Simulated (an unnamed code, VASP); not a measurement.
Ga: VASP beside the unnamed code

```
Ga
1.0
     0.00000    2.93870    2.93870
     2.93870    0.00000    2.93870
     2.93870    2.93870    0.00000
Ga
2
Cartesian
  -0.7347 -0.7347 -0.7347
  0.7347 0.7347 0.7347
```

Alike in both runs: functional PBE; k mesh 12 × 12 × 12; occupations fermi-dirac, width 0.05 eV; non-collinear spin, spin-orbit coupling.

The unnamed code relaxed the structure, and its values are those at the end. VASP's run is a single point on that final structure, the one shown.

|  | VASP | unnamed code |
| --- | --- | --- |
| version | VASP 6.6.1 | unnamed code |
| potentials or method | VASP PAW PBE potentials, release 64 (Ga_d), cutoff 520 eV | all-electron LAPW |

The unnamed code gave:

| Item | Value |
| --- | --- |
| pressure (GPa) | 0.0 |

Question: Which values does VASP return?

Answer: Pressure (GPa): 0.1.

The unnamed code ran all-electron here, and VASP with PAW potentials.

Time and hardware:

- unnamed code: 143 s of wall time on 2 threads of an Arm Neoverse V2, started by `dft run input.yaml --threads 2 --pin off --max-ram 6144MiB --backend cpu --events-out ev --progress --plain --runs-dir out`.

Each time is that of a single run on a shared host, so it is rough. The unnamed code's time covers its whole relaxation, of 2 steps. The unnamed code was a development build. These times show the scale of the cost.
